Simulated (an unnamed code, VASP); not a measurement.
## Si3N in VASP and in the unnamed code

```
Si N
1.0
     3.81552    0.00000    0.00000
    -1.90776    3.30433    0.00000
     0.00000    0.00000   25.79138
Si N
6 2
Direct
  0.66667 0.33333 0.15509
  0.33333 0.66667 0.18598
  0.33333 0.66667 0.27748
  0.66667 0.33333 0.30703
  0.66667 0.33333 0.39974
  0.33333 0.66667 0.42616
  0.33333 0.16667 0.56962
  0.33333 0.16667 0.61227
```

Alike in both runs: task single point; functional PBE; dispersion D3(BJ); k mesh 9 × 9 × 1; occupations gaussian, width 0.05 eV; no spin polarisation.

|  | VASP | unnamed code |
| --- | --- | --- |
| version | VASP 6.6.1 | unnamed code |
| potentials or method | VASP PAW PBE potentials, release 64 (Si, N) | scalar-relativistic, plane waves, PAW |
| plane-wave cutoff (eV) | 520 | 420 |
| valence electrons in the cell | 34 | 34 |

|  | VASP | unnamed code | unnamed code less VASP |
| --- | --- | --- | --- |
| gap on the k mesh at the Fermi level (eV) | none | none | - |
| rms of the force components (eV/Å) | 0.643 | 0.190 | -0.4531 |
| work function, face that differs most (eV) | 4.59 | 4.59 | -0.006 |

Atom by atom the forces differ by 0.520 eV/Å (rms over components). A gap of «none» marks a metal or a gap that the smearing closes. One of these differences is far larger than is usual between the two programs; its cause wasn't traced. The unnamed code's warnings: xc potential rough in thin density.

Noted on VASP's run: the standard files for N, O and F lose accuracy on very short bonds.

Cost of the runs:

- unnamed code: 31 s of wall time on 1 thread of an Arm Neoverse V2, started by `dft run input.yaml --threads 1 --pin off --max-ram 3072MiB --backend cpu --events-out ev --progress --plain --runs-dir out`.

Each time is that of a single run on a shared host, so it is rough. A time includes anything else that the run computed. The unnamed code was a development build.
